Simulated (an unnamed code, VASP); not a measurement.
**One calculation of Hg, two programs**

```xyz
1
Lattice="0.0000 2.2827 2.2827 2.2827 0.0000 2.2827 2.2827 2.2827 0.0000" Properties=species:S:1:pos:R:3 pbc="T T T"
Hg    0.0000    0.0000    0.0000
```

Alike in both runs: task single point; functional LDA; k mesh 14 × 14 × 14; occupations fermi-dirac, width 0.1 eV; no spin polarisation.

|  | VASP | unnamed code |
| --- | --- | --- |
| version | VASP 6.6.1 | unnamed code |
| potentials or method | VASP PAW LDA potentials, release 64 (Hg), cutoff 520 eV | plane waves (420 eV) with PAW, scalar-relativistic |
| valence electrons in the cell | 12 | 20 |

```csv
,VASP,unnamed code,unnamed code less VASP
pressure (GPa),-2.6,-2.9,-0.33
```

LDA's correlation is that of Perdew and Zunger in VASP and of Perdew and Wang (1992) in the unnamed code. VASP's potentials hold 12 valence electrons a cell and the unnamed code's 20, so a difference there can come from the potentials and not from the codes.

Spin-orbit coupling is off throughout.

Cost of the runs:

|  | VASP | unnamed code |
| --- | --- | --- |
| wall time | not given | 1.3 s |
| run on | 1 core | 2 threads |
| processor | Intel Xeon 6975P-C | Arm Neoverse V1 |
| launch command | `mpirun -np 1 vasp_std > vasp.out` | `dft run input.yaml --threads 2 --pin off --max-ram 5120MiB --backend cpu --events-out ev --progress --plain --runs-dir out` |

Each time is that of a single run on a shared host, so it is rough. A time includes anything else that the run computed. The unnamed code was a development build. These times show the scale of the cost.
